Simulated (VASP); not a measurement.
Set up this calculation in VASP 6.6.1, as the native input.

* Task: single point
* Functional: PBE
* Potentials or basis: VASP PAW PBE potentials, release 64 (Mg, O, Sr_sv)
* Cutoff: 520 eV
* k mesh: 10 × 10 × 10
* Occupations: fermi-dirac, width 0.02 eV
* Spin: no spin polarisation
* Dipole correction: no
* Further INCAR settings: ALGO = Normal; EDIFF = 1e-07; NBANDS = 29

The structure of Sr2MgO3 lies in POSCAR:

```
Sr2MgO3
1.0
   -1.7636976188      1.7636976188      7.2310459349
    1.7636976188     -1.7636976188      7.2310459349
    1.7636976188      1.7636976188     -7.2310459349
Mg O Sr
1 3 2
Direct
    0.0000000000      0.0000000000      0.0000000000
    0.8531400344      0.8531400344      0.0000000000
    0.1468599656      0.1468599656      0.0000000000
    0.5000000000      0.5000000000      0.0000000000
    0.3404377580      0.3404377580      0.0000000000
    0.6595622420      0.6595622420      0.0000000000
```

The input as run:

INCAR

```
SYSTEM = Sr2MgO3
  PREC = Accurate
  ENCUT = 520
  EDIFF = 1E-7
  ISMEAR = -1
  SIGMA = 0.02
  LREAL = .False.
  LASPH = .True.
  NELM = 60
  ALGO = Normal
  ISIF = 2
  LWAVE = .False.
  LCHARG = .False.
  GGA = PE
  NBANDS = 29
```

KPOINTS

```
regular mesh
0
Gamma
  10 10 10
  0 0 0
```

Potentials or basis: VASP PAW PBE potentials, release 64 (Mg, O, Sr_sv).

Launch:

```sh
$ cat potpaw_PBE.64/Mg/POTCAR potpaw_PBE.64/O/POTCAR potpaw_PBE.64/Sr_sv/POTCAR > POTCAR
$ mpirun -np 1 vasp_std > vasp.out
```

It gave:

```
Pressure               : 2.8 GPa
Largest force          : 0.033 eV/Å
Band gap on the k mesh : 3.13 eV
```

It took 9.7 min on 1 thread of Intel(R) Xeon(R) 6975P-C (Granite Rapids), on a shared host, peak memory 0.63 GiB.
